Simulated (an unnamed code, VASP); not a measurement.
# One calculation of SiNi2, two programs

```
Si Ni
1.0
     5.01415    0.00000    0.00000
     0.00000    3.73302    0.00000
     0.00000    0.00000    7.07864
Si Ni
4 8
Cartesian
  1.4420 2.7998 4.3499
  3.5721 0.9333 2.7287
  1.0650 0.9333 0.8106
  3.9491 2.7998 6.2680
  4.8089 2.7998 1.4466
  0.2052 0.9333 5.6321
  2.7123 0.9333 4.9859
  2.3018 2.7998 2.0928
  4.1628 2.7998 3.9659
  0.8514 0.9333 3.1128
  3.3585 0.9333 0.4266
  1.6557 2.7998 6.6521
```

Alike in both runs: functional PBE; k mesh 10 × 12 × 6; occupations gaussian, width 0.1 eV; no spin polarisation.

The unnamed code relaxed the structure, and its values are those at the end. VASP's run is a single point on that final structure, the one shown.

```csv
,VASP,unnamed code
version,VASP 6.6.1,unnamed code
potentials or method,"VASP PAW PBE potentials, release 64 (Si, Ni)","scalar-relativistic, plane waves, PAW"
plane-wave cutoff (eV),520,420
valence electrons in the cell,96,160
```

|  | VASP | unnamed code | unnamed code less VASP |
| --- | --- | --- | --- |
| gap on the k mesh at the Fermi level (eV) | none | none | - |
| pressure (GPa) | 0.1 | 0.0 | -0.09 |
| rms of the force components (eV/Å) | 0.004 | 0.001 | -0.0034 |

A gap of «none» marks a metal or a gap that the smearing closes. With one functional, cell and mesh, what is left measures potentials, basis and numerics. VASP's potentials hold 96 valence electrons a cell and the unnamed code's 160, so a difference there can come from the potentials and not from the codes.

How long it took:

- unnamed code: 142 s of wall time on 4 threads of an Intel Xeon Platinum 8488C (Sapphire Rapids), started by `dft run input.yaml --threads 4 --pin off --max-ram 12288MiB --backend cpu --events-out ev --progress --plain --runs-dir out`.

Each run was timed once on a shared host, so it is rough. The unnamed code's time covers its whole relaxation, of 6 steps. The unnamed code was a development build. These times show the scale of the cost.
